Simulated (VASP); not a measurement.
# Ge4P (P4/mmm) in VASP: further runs

The runs below take Ge4P through single point, relaxation of cell and atoms, with PBE.

All numbers are computed with VASP 6.6.1; they aren't measurements. Logs are shortened: lines on timing, memory, paths and dates and some standing lists are left out, and cuts for length are marked.

## Step 1: The cell of the first run

It takes space group P4/mmm (No. 123, tetragonal). The conventional cell has a = 3.512 Å, b = 3.512 Å, c = 7.820 Å, α = 90.00°, β = 90.00°, γ = 90.00°. Ge (site symmetry 4mm) has 9 Ge at 2.65 to 3.65 Å and 4 P at 3.08 Å within 3.7 Å. Ge (site symmetry 4mm) has 5 Ge at 2.35 to 2.65 Å and 1 P at 2.74 Å within 3.1 Å. Within 3.6 Å of P (site symmetry 4/mmm) lie 10 Ge at 2.74 to 3.08 Å and 4 P at 3.51 Å.

The cell was generated, and may not be a known phase.

## Step 2: Single point, PBE

Input file INCAR:

```
SYSTEM = Ge4P
PREC     = Accurate       ! precision mode
ENCUT    = 520            ! plane-wave cutoff, eV
EDIFF    = 1E-6           ! SCF threshold, eV
ISMEAR   = 0              ! smearing method
SIGMA    = 0.1            ! smearing width, eV
LREAL    = .FALSE.        ! projectors in reciprocal space
LASPH    = .TRUE.         ! aspherical terms in the spheres
NELM     = 100            ! most SCF steps
ALGO     = Normal         ! electronic algorithm
ISIF     = 2              ! what is computed and relaxed
LWAVE    = .FALSE.        ! write WAVECAR
LCHARG   = .TRUE.         ! write CHGCAR
GGA      = PE             ! functional
LELF     = .TRUE.         ! ELF
LVHAR    = .TRUE.       
NBANDS   = 38             ! bands
```

Input file KPOINTS:

```
regular mesh
0
G
  6 6 2
  0 0 0
```

Input file POSCAR:

```
Ge4P
1.0
    3.5119664500      0.0000000000      0.0000000000
    0.0000000000      3.5119664500      0.0000000000
    0.0000000000      0.0000000000      7.8195524700
Ge P
4 1
Direct
    0.5000000000      0.5000000000      0.2666985300
    0.5000000000      0.5000000000      0.7333014700
    0.0000000000      0.0000000000      0.1500967200
    0.0000000000      0.0000000000      0.8499032800
    0.0000000000      0.0000000000      0.5000000000
```

Potentials or basis: VASP PAW PBE potentials, release 64 (Ge_d, P).

Launch:

```console
> cat potpaw_PBE.64/Ge_d/POTCAR potpaw_PBE.64/P/POTCAR > POTCAR
> mpirun -np 1 vasp_std > vasp.out
```

OUTCAR:

```text
SYSTEM = Ge4P
   PREC = Accurate
   ENCUT = 520
   EDIFF = 1E-6
   ISMEAR = 0
   LREAL = .FALSE.
   LASPH = .TRUE.
   NELM = 100
   ISIF = 2
   GGA = PE

 ion  position               nearest neighbor table
   1  0.500  0.500  0.267-   3 2.65   3 2.65   3 2.65   3 2.65
   2  0.500  0.500  0.733-   4 2.65   4 2.65   4 2.65   4 2.65
   3  0.000  0.000  0.150-   4 2.35   1 2.65   1 2.65   1 2.65   1 2.65   5 2.74
   4  0.000  0.000  0.850-   3 2.35   2 2.65   2 2.65   2 2.65   2 2.65   5 2.74
   5  0.000  0.000  0.500-   3 2.74   4 2.74

  LATTYP: Found a simple tetragonal cell.
 ALAT       =     3.5119664500
 C/A-ratio  =     2.2265453219

  Lattice vectors:

 A1 = (   3.5119664500,   0.0000000000,   0.0000000000)
 A2 = (   0.0000000000,   3.5119664500,   0.0000000000)
 A3 = (   0.0000000000,   0.0000000000,   7.8195524700)

Analysis of symmetry for initial positions (statically):
=====================================================================
 Subroutine PRICEL returns:
 Original cell was already a primitive cell.

 Routine SETGRP: Setting up the symmetry group for a
 simple tetragonal supercell.

 Subroutine GETGRP returns: Found 16 space group operations
 (whereof 16 operations were pure point group operations)
 out of a pool of 16 trial point group operations.

The static configuration has the point symmetry D_4h.

Analysis of symmetry for dynamics (positions and initial velocities):
=====================================================================
 Subroutine PRICEL returns:
 Original cell was already a primitive cell.

 Routine SETGRP: Setting up the symmetry group for a
 simple tetragonal supercell.

 Subroutine GETGRP returns: Found 16 space group operations
 (whereof 16 operations were pure point group operations)
 out of a pool of 16 trial point group operations.

The dynamic configuration has the point symmetry D_4h.

 Subroutine INISYM returns: Found 16 space group operations
 (whereof 16 operations are pure point group operations),
 and found     1 'primitive' translations

----------------------------------------------------------------------------------------

                                     Primitive cell

  volume of cell :      96.4456

  direct lattice vectors                    reciprocal lattice vectors
     3.511966450  0.000000000  0.000000000     0.284740761  0.000000000  0.000000000
     0.000000000  3.511966450  0.000000000     0.000000000  0.284740761  0.000000000
     0.000000000  0.000000000  7.819552470     0.000000000  0.000000000  0.127884557

  length of vectors
     3.511966450  3.511966450  7.819552470     0.284740761  0.284740761  0.127884557

  position of ions in fractional coordinates (direct lattice)
     0.500000000  0.500000000  0.266698530
     0.500000000  0.500000000  0.733301470
     0.000000000  0.000000000  0.150096720
     0.000000000  0.000000000  0.849903280
     0.000000000  0.000000000  0.500000000

  ion indices of the primitive-cell ions
   primitive index   ion index
                 1           1
                 2           2
                 3           3
                 4           4
                 5           5

----------------------------------------------------------------------------------------

 KPOINTS: regular mesh

Automatic generation of k-mesh.
 Grid dimensions read from file:
 generate k-points for:    6    6    2

 Generating k-lattice:

  Cartesian coordinates                     Fractional coordinates (reciprocal lattice)
     0.047456794  0.000000000  0.000000000     0.166666667  0.000000000  0.000000000
     0.000000000  0.047456794  0.000000000     0.000000000  0.166666667  0.000000000
     0.000000000  0.000000000  0.063942278     0.000000000  0.000000000  0.500000000

  Length of vectors
     0.047456794  0.047456794  0.063942278

  Shift w.r.t. Gamma in fractional coordinates (k-lattice)
     0.000000000  0.000000000  0.000000000

 Subroutine IBZKPT returns following result:
 ===========================================

 Found     20 irreducible k-points:

 Following reciprocal coordinates:
            Coordinates               Weight
  0.000000  0.000000  0.000000      1.000000
  0.166667  0.000000  0.000000      4.000000
  0.333333  0.000000  0.000000      4.000000
  0.500000  0.000000  0.000000      2.000000
  0.166667  0.166667  0.000000      4.000000
  0.333333  0.166667  0.000000      8.000000
[... 12 lines left out ...]
  0.500000  0.333333  0.500000      4.000000
  0.500000  0.500000  0.500000      1.000000
   k-points           NKPTS =     20   k-points in BZ     NKDIM =     20   number of bands    NBANDS=     38
   number of dos      NEDOS =    301   number of ions     NIONS =      5
   total plane-waves  NPLWV =  47040
   dimension x,y,z NGX =    28 NGY =   28 NGZ =   60
   dimension x,y,z NGXF=    56 NGYF=   56 NGZF=  120
   ions per type =               4   1
   NGX,Y,Z   is equivalent  to a cutoff of  13.25, 13.25, 12.76 a.u.
   NGXF,Y,Z  is equivalent  to a cutoff of  26.51, 26.51, 25.51 a.u.
 SYSTEM =  Ge4P
   PREC   = accura    normal or accurate (medium, high low for compatibility)
   ISTART =      0    job   : 0-new  1-cont  2-samecut
   ICHARG =      2    charge: 1-file 2-atom 10-const
   ISPIN  =      1    spin polarized calculation?
   LNONCOLLINEAR =      F non collinear calculations
   LSORBIT =      F    spin-orbit coupling
   LASPH  =      T    aspherical Exc in radial PAW
   ENCUT  =  520.0 eV  38.22 Ry    6.18 a.u.   6.53  6.53 14.54*2*pi/ulx,y,z
   NELM   =    100;   NELMIN=  2; NELMDL= -5     # of ELM steps
   EDIFF  = 0.1E-05   stopping-criterion for ELM
   LREAL  =      F    real-space projection
   EDIFFG = 0.1E-04   stopping-criterion for IOM
   NSW    =      0    number of steps for IOM
   IBRION =     -1    ionic relax: 0-MD 1-quasi-New 2-CG
   NFREE  =      0    steps in history (QN), initial steepest desc. (CG)
   ISIF   =      2    stress and relaxation
   ISYM   =      2    0-nonsym 1-usesym 2-fastsym
   POTIM  = 0.5000    time-step for ionic-motion
   TEBEG  =    0.0;   TEEND  =   0.0 temperature during run
   PSTRESS=    0.0 pullay stress
   NELECT =      61.0000    total number of electrons
   NUPDOWN=      -1.0000    fix difference up-down
   EMIN   =  10.00;   EMAX   =-10.00  energy-range for DOS
   EFERMI =   0.00;   METHOD = LEGACY
   ISMEAR =     0;   SIGMA  =   0.10  broadening in eV -4-tet -1-fermi 0-gaus
   EFERMI_NEDOS =   21; number of points for ismear=-14 and -15
   IALGO  =     38    algorithm
   IMIX   =      4    mixing-type and parameters
     AMIX     =   0.40;   BMIX     =  1.00
     AMIX_MAG =   1.60;   BMIX_MAG =  1.00
  volume/ion in A,a.u.               =      19.29       130.17
  Fermi-wavevector in a.u.,A,eV,Ry     =   1.405262  2.655560 26.868250  1.974761
  Thomas-Fermi vector in A             =   2.527741
   LORBIT       =      0    0 simple, 1 ext, 2 COOP (PROOUT), +10 PAW based schemes
   GGA     = PE    functional components
   LHFCALC =     F    Hartree Fock is set to
   AEXX    =    0.0000 exact exchange contribution
   IVDW    =     0    specifies the selected vdW correction
   LEPSILON=     F    determine dielectric tensor
   LRPA    =     F    only Hartree local field effects (RPA)
 non-spin polarized calculation
 Gauss-broadening in eV      SIGMA  =   0.10
  energy-cutoff  :      520.00
  volume of cell :       96.45
 maximum number of plane-waves:      2637
 NGX is ok and might be reduce to    28

 number of electron      60.9999984 magnetization

 Free energy of the ion-electron system (eV)
  ---------------------------------------------------
  ext. energy  EPLUGINS =         0.00000000
  ---------------------------------------------------
  free energy    TOTEN  =       -20.82239619 eV

  energy without entropy =      -20.80753403  energy(sigma->0) =      -20.81496511

 E-fermi :   6.1850     XC(G=0): -10.8649

 val. band max:        6.1476069921   @ k =   0.5000   0.3333   0.5000
 cond. band min:       6.2084751774   @ k =   0.5000   0.5000   0.5000
 fundamental gap:      0.0608681852
 Fermi energy:         6.1849829018

 k-point     1 :       0.0000    0.0000    0.0000
  band No.  band energies     occupation
      1     -18.5265      2.00000
      2     -18.5224      2.00000
      3     -18.4891      2.00000
      4     -18.4859      2.00000
      5     -18.4775      2.00000
      6     -18.4699      2.00000
[... 30 lines left out ...]
     37      11.7612      0.00000
     38      13.0142      0.00000

 k-point     2 :       0.1667    0.0000    0.0000
  band No.  band energies     occupation
      1     -18.5263      2.00000
      2     -18.5201      2.00000
      3     -18.4893      2.00000
      4     -18.4841      2.00000
      5     -18.4791      2.00000
      6     -18.4740      2.00000
[... 30 lines left out ...]
     37      11.9294      0.00000
     38      12.0859      0.00000

 k-point     3 :       0.3333    0.0000    0.0000
  band No.  band energies     occupation
      1     -18.5190      2.00000
      2     -18.5114      2.00000
      3     -18.5096      2.00000
      4     -18.4943      2.00000
      5     -18.4803      2.00000
      6     -18.4759      2.00000
[... 30 lines left out ...]
     37      10.8820      0.00000
     38      11.5515      0.00000

 k-point     4 :       0.5000    0.0000    0.0000
  band No.  band energies     occupation
      1     -18.5200      2.00000
      2     -18.5014      2.00000
      3     -18.4993      2.00000
      4     -18.4978      2.00000
      5     -18.4926      2.00000
      6     -18.4861      2.00000
[... 30 lines left out ...]
     37      10.1874      0.00000
     38      11.5272      0.00000
[... 539 lines left out ...]
      4     -18.4811      2.00000
      5     -18.4737      2.00000
      6     -18.4697      2.00000
[... 30 lines left out ...]
     37      11.5102      0.00000
     38      11.5325      0.00000

 k-point    19 :       0.5000    0.3333    0.5000
  band No.  band energies     occupation
      1     -18.5008      2.00000
      2     -18.4796      2.00000
      3     -18.4790      2.00000
      4     -18.4786      2.00000
      5     -18.4743      2.00000
      6     -18.4701      2.00000
[... 30 lines left out ...]
     37       9.9045      0.00000
     38      12.1507      0.00000

 k-point    20 :       0.5000    0.5000    0.5000
  band No.  band energies     occupation
      1     -18.4921      2.00000
      2     -18.4753      2.00000
      3     -18.4704      2.00000
      4     -18.4663      2.00000
      5     -18.4663      2.00000
      6     -18.4660      2.00000
[... 30 lines left out ...]
     37      10.0374      0.00000
     38      12.8585      0.00000

------------------------ aborting loop because EDIFF is reached ----------------------------------------

  FORCE on cell =-STRESS in cart. coord.  units (eV):
  Direction    XX          YY          ZZ          XY          YZ          ZX
  --------------------------------------------------------------------------------------
  -------------------------------------------------------------------------------------
  Total        0.8259581      0.8259581      5.7023703      0.0000000      0.0000000     -0.0000000
  in kB       13.7210068     13.7210068     94.7290933      0.0000000      0.0000000     -0.0000000
  external PRESSURE =      40.7237023 kB  Pullay stress =       0.0000000 kB

 VOLUME and BASIS-vectors are now :
 -----------------------------------------------------------------------------
  energy-cutoff  :      520.00
  volume of cell :       96.45
      direct lattice vectors                 reciprocal lattice vectors
     3.511966450  0.000000000  0.000000000     0.284740761  0.000000000  0.000000000
     0.000000000  3.511966450  0.000000000     0.000000000  0.284740761  0.000000000
     0.000000000  0.000000000  7.819552470     0.000000000  0.000000000  0.127884557

 POSITION                                       TOTAL-FORCE (eV/Angst)
 -----------------------------------------------------------------------------------
      1.75598      1.75598      2.08546        -0.000000      0.000000      0.925237
      1.75598      1.75598      5.73409         0.000000      0.000000     -0.925237
      0.00000      0.00000      1.17369         0.000000     -0.000000      1.452130
      0.00000      0.00000      6.64586         0.000000     -0.000000     -1.452130
      0.00000      0.00000      3.90978         0.000000     -0.000000      0.000000
 -----------------------------------------------------------------------------------
    total drift:                                0.000000      0.000000      0.000000

  FREE ENERGIE OF THE ION-ELECTRON SYSTEM (eV)
  ---------------------------------------------------
  free  energy   TOTEN  =       -20.8223961881 eV

  energy  without entropy=      -20.8075340256  energy(sigma->0) =      -20.81496511
```

It took 52 s on 1 thread of Intel Xeon 8481C, shared host; peak memory 0.23 GiB.

What came out:

```yaml
Free_energy: -20.8224 eV
Pressure: 4.1 GPa
Largest_force: 1.452 eV/Å
Band_gap_on_the_k_mesh: zero (an odd number of electrons rules out a gap without spin polarisation)
```

Forces on the atoms (eV/Å):
```
Ge   0.000  0.000  0.925
Ge   0.000  0.000 -0.925
Ge   0.000  0.000  1.452
Ge   0.000  0.000 -1.452
P    0.000  0.000  0.000
```

Levels at points of the mesh, in eV from the Fermi level:
| k point | band 27 | band 28 | band 29 | band 30 | band 31 | band 32 | band 33 | band 34 |
| --- | --- | --- | --- | --- | --- | --- | --- | --- |
| (0.00, 0.00, 0.00) | -1.70 | -1.18 | -0.39 | -0.12 | -0.12 | 1.18 | 1.18 | 1.43 |
| (0.50, 0.00, 0.00) | -2.01 | -0.96 | 0.39 | 0.40 | 0.86 | 2.15 | 2.29 | 2.82 |
| (0.50, 0.50, 0.00) | -5.59 | -4.12 | -4.12 | -2.09 | -2.09 | -0.92 | -0.08 | 0.05 |
| (0.00, 0.00, 0.50) | -1.31 | -1.31 | -1.01 | -1.01 | 1.72 | 2.07 | 2.07 | 2.66 |
| (0.50, 0.00, 0.50) | -3.57 | -1.87 | 0.59 | 1.58 | 2.05 | 2.34 | 2.50 | 2.57 |
| (0.50, 0.50, 0.50) | -5.04 | -5.04 | -4.88 | -3.34 | -1.07 | -1.07 | 0.02 | 0.99 |

Caveat: the k points lie up to 0.40 Å⁻¹ apart, too coarse for converged energies and pressures of a metal; an odd number of electrons without spin polarisation forces a metal; a magnetic or distorted state may lie lower.

## Step 3: Single point, PBE

This run uses another cell than the first one, of 20.20 Å³/atom.

Input file INCAR:

```
SYSTEM = Ge4P
ALGO     = Normal         ! electronic algorithm
EDIFF    = 1E-6           ! SCF threshold, eV
ENCUT    = 520            ! plane-wave cutoff, eV
GGA      = PE             ! functional
ISIF     = 2              ! what is computed and relaxed
ISMEAR   = 0              ! smearing method
LASPH    = .TRUE.         ! aspherical terms in the spheres
LCHARG   = .TRUE.         ! write CHGCAR
LELF     = .TRUE.         ! ELF
LREAL    = .FALSE.        ! projectors in reciprocal space
LVHAR    = .TRUE.       
LWAVE    = .FALSE.        ! write WAVECAR
NBANDS   = 38             ! bands
NELM     = 80             ! most SCF steps
PREC     = Accurate       ! precision mode
SIGMA    = 0.1            ! smearing width, eV
```

Input file KPOINTS:

```
k-points
0
G
  6 6 2
  0 0 0
```

Input file POSCAR:

```
Ge4P
1.0
    3.5025297393      0.0000000000      0.0000000000
    0.0000000000      3.5025297393      0.0000000000
    0.0000000000      0.0000000000      8.2311418967
Ge P
4 1
Direct
    0.5000000000      0.5000000000      0.3221951736
    0.5000000000      0.5000000000      0.6778048264
    0.0000000000      0.0000000000      0.1621574825
    0.0000000000      0.0000000000      0.8378425175
    0.0000000000      0.0000000000      0.5000000000
```

Potentials or basis: VASP PAW PBE potentials, release 64 (Ge_d, P).

Launch:

```console
> cat potpaw_PBE.64/Ge_d/POTCAR potpaw_PBE.64/P/POTCAR > POTCAR
> mpirun -np 1 vasp_std > vasp.out
```

Wall time 72 s (1 thread of Intel Xeon 8481C, shared host); peak memory 0.24 GiB.

The run converged. Its results:

| Item | Value |
| --- | --- |
| Free energy | -21.4685 eV |
| Pressure | 0.1 GPa |
| Largest force | 0.008 eV/Å |
| Band gap on the k mesh | zero (an odd number of electrons rules out a gap without spin polarisation) |

Forces on the atoms (eV/Å):
```
Ge   0.000  0.000 -0.004
Ge   0.000  0.000  0.004
Ge   0.000  0.000  0.008
Ge   0.000  0.000 -0.008
P    0.000  0.000  0.000
```

Stress tensor (GPa, compression positive):
```
 0.24  0.00  0.00
 0.00  0.24  0.00
 0.00  0.00 -0.08
```

Levels at points of the mesh, in eV from the Fermi level:
| k point | band 27 | band 28 | band 29 | band 30 | band 31 | band 32 | band 33 | band 34 |
| --- | --- | --- | --- | --- | --- | --- | --- | --- |
| (0.00, 0.00, 0.00) | -2.09 | -1.97 | -0.88 | 0.34 | 0.34 | 1.70 | 1.70 | 2.53 |
| (0.50, 0.00, 0.00) | -2.06 | -1.74 | -0.06 | 0.00 | 0.73 | 1.71 | 2.64 | 2.95 |
| (0.50, 0.50, 0.00) | -5.84 | -3.74 | -3.74 | -1.99 | -1.99 | -1.33 | -0.78 | -0.03 |
| (0.00, 0.00, 0.50) | -2.03 | -0.97 | -0.08 | -0.08 | 0.76 | 1.52 | 2.52 | 2.52 |
| (0.50, 0.00, 0.50) | -4.10 | -1.71 | -0.02 | 1.65 | 1.74 | 1.78 | 2.30 | 2.41 |
| (0.50, 0.50, 0.50) | -5.24 | -4.18 | -4.18 | -3.21 | -1.05 | -1.00 | -1.00 | 1.40 |

Caveat: the k points lie up to 0.38 Å⁻¹ apart, too coarse for converged energies and pressures of a metal; an odd number of electrons without spin polarisation forces a metal; a magnetic or distorted state may lie lower.

[end of part 1 of 2]

The gap in the log of VASP goes by the Fermi energy; the results here count the filled bands.